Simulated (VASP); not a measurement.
A run of VASP 6.6.1 is set up as follows.

The input INCAR:

```
PREC = Accurate
ENCUT = 500
EDIFF = 1E-6
ISMEAR = 0
SIGMA = 0.1
LREAL = F
LASPH = T
NELM = 120
ALGO = Normal
ISIF = 2
LWAVE = F
LCHARG = F
GGA = PE
NBANDS = 22
GGA_COMPAT = F
```

KPOINTS

```
Automatic mesh
0
Gamma
  4 4 4
```

POSCAR

```
B6I
1.0
    4.3638892100      0.0000000000      0.0000000000
    0.0000000000      4.3638892100      0.0000000000
    0.0000000000      0.0000000000      4.3638892100
B I
6 1
Direct
    0.6989178100      0.0000000000      0.0000000000
    0.3010821900      0.0000000000      0.0000000000
    0.0000000000      0.0000000000      0.6989178100
    0.0000000000      0.0000000000      0.3010821900
    0.0000000000      0.3010821900      0.0000000000
    0.0000000000      0.6989178100      0.0000000000
    0.5000000000      0.5000000000      0.5000000000
```

Potentials or basis: VASP PAW PBE potentials, release 64 (B, I).

Command:

```bash
$ cat potpaw_PBE.64/B/POTCAR potpaw_PBE.64/I/POTCAR > POTCAR
$ mpirun -np 1 vasp_std > vasp.out
```

What does it give for the band gap on the k mesh?

Zero (an odd number of electrons rules out a gap without spin polarisation).

What does it give for the pressure?

-7.0 GPa.

Predict the largest force.

0.199 eV/Å.

Forces on the atoms (eV/Å):
```
B    0.199  0.000  0.000
B   -0.199  0.000  0.000
B    0.000  0.000  0.199
B    0.000  0.000 -0.199
B    0.000 -0.199  0.000
B    0.000  0.199  0.000
I    0.000  0.000  0.000
```

Caveat: the cell stands under tension; spin-orbit coupling is left out, which moves the levels of the heavy elements; an odd number of electrons without spin polarisation forces a metal; a magnetic or distorted state may lie lower.

Run time: the PBE single point behind this (7 atoms in its input) needed 9 s of wall time on one MPI rank of Intel Xeon 8481C. The host was shared, so the time is rough.
